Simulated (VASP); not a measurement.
Ti:

```xyz
1
Lattice="-1.6410 1.6410 1.6246 1.6410 -1.6410 1.6246 1.6410 1.6410 -1.6246" Properties=species:S:1:pos:R:3 pbc="T T T"
Ti    0.0000    0.0000    0.0000
```

This cell differs from its parent crystal: zz strain of -1 %.

Base run:

```yaml
Program: VASP 6.6.1
Functional: PBEsol
Potentials_or_basis: VASP PAW PBE potentials, release 64 (Ti_sv)
Cutoff: 500 eV
k_mesh: 17 × 17 × 17
Occupations: fermi-dirac, width 0.08 eV
Spin: no spin polarisation
```

Its results: band gap on the k mesh zero (bands 6 and 7 overlap by 1.59 eV); pressure -5.8 GPa.

Task: The run is repeated on the same cell with these changes: cutoff from 500 eV to 400 eV; further incar settings from ALGO = Normal; EDIFF = 1e-06; NBANDS = 12 to ALGO = Normal; EDIFF = 1e-08; NBANDS = 12. What comes out?

Result: Band gap on the k mesh zero (bands 6 and 7 overlap by 1.59 eV); pressure -6.4 GPa.

Caveats: the cell stands under tension; the PAW data sets were made with another functional, which shifts forces and pressure a little.

Of two timed runs behind this, the shorter needed 46 s of wall time and the longer 57 s, on one MPI rank of Intel Xeon 8481C. For example: PBEsol single point, 57 s. Launch command: `mpirun -np 1 vasp_std > vasp.out`. The hosts were shared with other jobs.
